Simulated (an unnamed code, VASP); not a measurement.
## SiO2: VASP beside the unnamed code

File INCAR:

```
ALGO = Normal
EDIFF = 1E-6
ENCUT = 520
GGA = PE
ISIF = 2
ISMEAR = 0
LASPH = True
LCHARG = False
LREAL = False
LWAVE = False
NBANDS = 25
NELM = 60
PREC = Accurate
SIGMA = 0.05
```

Contents of KPOINTS:

```
k-points
0
Gamma
  6 6 8
```

The input POSCAR:

```
SiO2
1.0
    4.2361165246      0.0000000000      0.0000000000
    0.0000000000      4.3208388551      0.0000000000
    0.0000000000      0.0000000000      2.6904781099
Si O
2 4
Direct
    0.5000000000      0.5000000000      0.5000000000
    0.0000000000      0.0000000000      0.0000000000
    0.6930152168      0.6930152168      0.0000000000
    0.1930152168      0.8069847832      0.5000000000
    0.3069847832      0.3069847832      0.0000000000
    0.8069847832      0.1930152168      0.5000000000
```

Input for the unnamed code:

```yaml
crystal:
  lattice:
    - [4.2361165246, 0.0, 0.0]
    - [0.0, 4.3208388551, 0.0]
    - [0.0, 0.0, 2.6904781099]
  atoms:
    - { symbol: Si, position: [0.5, 0.5, 0.5] }
    - { symbol: Si, position: [0.0, 0.0, 0.0] }
    - { symbol: O, position: [0.6930152168, 0.6930152168, 0.0] }
    - { symbol: O, position: [0.1930152168, 0.8069847832, 0.5] }
    - { symbol: O, position: [0.3069847832, 0.3069847832, 0.0] }
    - { symbol: O, position: [0.8069847832, 0.1930152168, 0.5] }
basis:
  ecutwfc: 420
kpoints:
  mp_grid: { grid: [6, 6, 8] }
hamiltonian:
  xc: pbe
scf:
  occupations: { method: gaussian, width: 0.05 }
output:
  forces: true
  stress: true
  eigenvalues: true
```

Change from the starting cell: strain +0.0200 x Voigt [0, 1, 0, 0, 0, 0], atoms carried along.

Alike in both runs: task single point; functional PBE; k mesh 6 × 6 × 8; occupations gaussian, width 0.05 eV; no spin polarisation.

|  | VASP | unnamed code |
| --- | --- | --- |
| version | VASP 6.6.1 | unnamed code |
| potentials or method | VASP PAW PBE potentials, release 64 (Si, O) | scalar-relativistic, plane waves, PAW |
| plane-wave cutoff (eV) | 520 | 420 |
| valence electrons in the cell | 32 | 32 |

```tsv
	VASP	unnamed code	unnamed code less VASP
gap on the k mesh at the Fermi level (eV)	4.72	4.73	+0.017
least direct gap on the mesh (eV)	4.72	4.73	+0.017
pressure (GPa)	-5.1	-5.2	-0.12
traceless stress, the component that is largest in VASP (GPa)	-4.32	-4.10	+0.220
rms of the force components (eV/Å)	0.099	0.108	+0.0089
```

Atom by atom the forces differ by 0.009 eV/Å (rms over components). The functional is the same, so the differences come from potentials, cutoffs and numerics.

Time and hardware:

- unnamed code: 13 s of wall time on 1 thread of an AMD EPYC 7571, started by `dft run input.yaml --threads 1 --pin off --max-ram 2560MiB --backend cpu --events-out ev --progress --plain --runs-dir out`.

Each run was timed once on a shared host, so it is rough. A time includes anything else that the run computed. The unnamed code was a development build. These times show the scale of the cost.
